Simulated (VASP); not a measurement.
Wanted: the native input for a VASP 6.6.1 run.

| Quantity | Value |
| --- | --- |
| Task | single point |
| Functional | PBE |
| Potentials or basis | VASP PAW PBE potentials, release 64 (Fe_sv, Ni_sv_GW) |
| Cutoff | 690 eV |
| k mesh | 6 × 6 × 6 |
| Occupations | gaussian, width 0.1 eV |
| Spin | collinear spin, ferromagnetic start |
| Starting moments | [4.0, 2.0, 2.0] μB |
| Dipole correction | no |
| Further INCAR settings | ALGO = Normal; EDIFF = 1e-06; NBANDS = 37 |

The structure of FeNi2 lies in POSCAR:

```
FeNi2
1.0
    3.7170245800      0.0000000000      0.0000000000
    0.0000000000      3.7170245800      0.0000000000
    0.0000000000      0.0000000000      2.6851788300
Fe Ni
1 2
Direct
    0.5000000000      0.5000000000      0.5000000000
    0.0000000000      0.5000000000      0.0000000000
    0.5000000000      0.0000000000      0.0000000000
```

The cell was generated, and may not be a known phase.

One way to write it, as run:

INCAR

```
PREC = Accurate
ENCUT = 690
EDIFF = 1E-6
ISMEAR = 0
SIGMA = 0.1
LREAL = F
LASPH = T
NELM = 200
ALGO = Normal
ISIF = 2
LWAVE = F
LCHARG = F
ISPIN = 2
MAGMOM = 4 2 2
LORBIT = 11
LMAXMIX = 4
GGA = PE
NBANDS = 37
GGA_COMPAT = F
```

KPOINTS

```
regular mesh
0
Gamma
  6 6 6
```

Potentials or basis: VASP PAW PBE potentials, release 64 (Fe_sv, Ni_sv_GW).

Run with:

```sh
$ cat potpaw_PBE.64/Fe_sv/POTCAR potpaw_PBE.64/Ni_sv_GW/POTCAR > POTCAR
$ mpirun -np 1 vasp_std > vasp.out
```

It gave:

* Pressure: 13.3 GPa
* Net moment: 4.09 μB per cell
* Site moments: Fe +2.59; Ni +0.78 μB
* Valence electrons inside the program's atomic spheres: Fe 13.81; Ni 16.38

Caveat: the k points lie up to 0.39 Å⁻¹ apart.

It took 4.7 min on 1 thread of AMD EPYC 7R43 64-Core Processor (Zen 3) (shared host), peak memory 0.24 GiB.
